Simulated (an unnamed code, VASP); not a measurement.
**One calculation of KLiI2, two programs**

Contents of INCAR:

```
PREC = Accurate
ENCUT = 750
EDIFF = 1E-6
ISMEAR = -1
SIGMA = 0.001
LREAL = F
LASPH = T
NELM = 120
ALGO = Normal
ISIF = 2
LWAVE = F
LCHARG = F
GGA = PE
NBANDS = 21
GGA_COMPAT = F
```

KPOINTS

```
regular mesh
0
Gamma
  4 4 4
```

POSCAR

```
KLiI2
1.0
    2.2862351275      1.3199584663      7.8059083384
   -2.2862351275      1.3199584663      7.8059083384
    0.0000000000     -2.6399169325      7.8059083384
Li K I
1 1 2
Direct
    1.0000000000      0.0000000000      0.0000000000
    0.5000000000      0.5000000000      0.5000000000
    0.2630813648      0.2630813648      0.2630813648
    0.7369186352      0.7369186352      0.7369186352
```

Input for the unnamed code:

```yaml
crystal:
  lattice:
    - [2.2862351275, 1.3199584663, 7.8059083384]
    - [-2.2862351275, 1.3199584663, 7.8059083384]
    - [0.0, -2.6399169325, 7.8059083384]
  atoms:
    - { symbol: Li, position: [1.0, 0.0, 0.0] }
    - { symbol: K, position: [0.5, 0.5, 0.5] }
    - { symbol: I, position: [0.2630813648, 0.2630813648, 0.2630813648] }
    - { symbol: I, position: [0.7369186352, 0.7369186352, 0.7369186352] }
kpoints:
  mp_grid: { grid: [4, 4, 4] }
hamiltonian:
  xc: pbe
scf:
  occupations: { method: fermi_dirac, width: 0.001 }
  n_extra_bands: 5
output:
  forces: true
  stress: true
  eigenvalues: true
```

Alike in both runs: task single point; functional PBE; k mesh 4 × 4 × 4; occupations fermi-dirac, width 0.001 eV; no spin polarisation.

|  | VASP | unnamed code |
| --- | --- | --- |
| version | VASP 6.6.1 | unnamed code |
| potentials or method | VASP PAW PBE potentials, release 64 (Li_sv, K_sv, I) | plane waves |
| plane-wave cutoff (eV) | 750 | 420 |
| valence electrons in the cell | 26 | 46 |

|  | VASP | unnamed code | unnamed code less VASP |
| --- | --- | --- | --- |
| gap on the k mesh at the Fermi level (eV) | 3.85 | 3.86 | +0.003 |
| pressure (GPa) | 0.3 | 0.3 | -0.02 |
| rms of the force components (eV/Å) | 0.029 | 0.027 | -0.0026 |

Atom by atom the forces differ by 0.003 eV/Å (rms over components). With one functional, cell and mesh, what is left measures potentials, basis and numerics. VASP's potentials hold 26 valence electrons a cell and the unnamed code's 46, so a difference there can come from the potentials and not from the codes.

Spin-orbit coupling is off throughout.

Time and hardware:

|  | unnamed code | VASP |
| --- | --- | --- |
| wall time | 1.2 s | not given |
| run on | 4 threads | 1 core |
| processor | Arm Neoverse V1 | Intel Xeon 8481C |
| launch command | `dft run input.yaml --threads 4 --pin off --max-ram 3686MiB --backend cpu --events-out ev --progress --plain --runs-dir out` | `mpirun -np 1 vasp_std > vasp.out` |

Each run was timed once on a host shared with other jobs, which can slow it. A run may also have computed things that aren't shown. The unnamed code was a development build. These times show the scale of the cost.
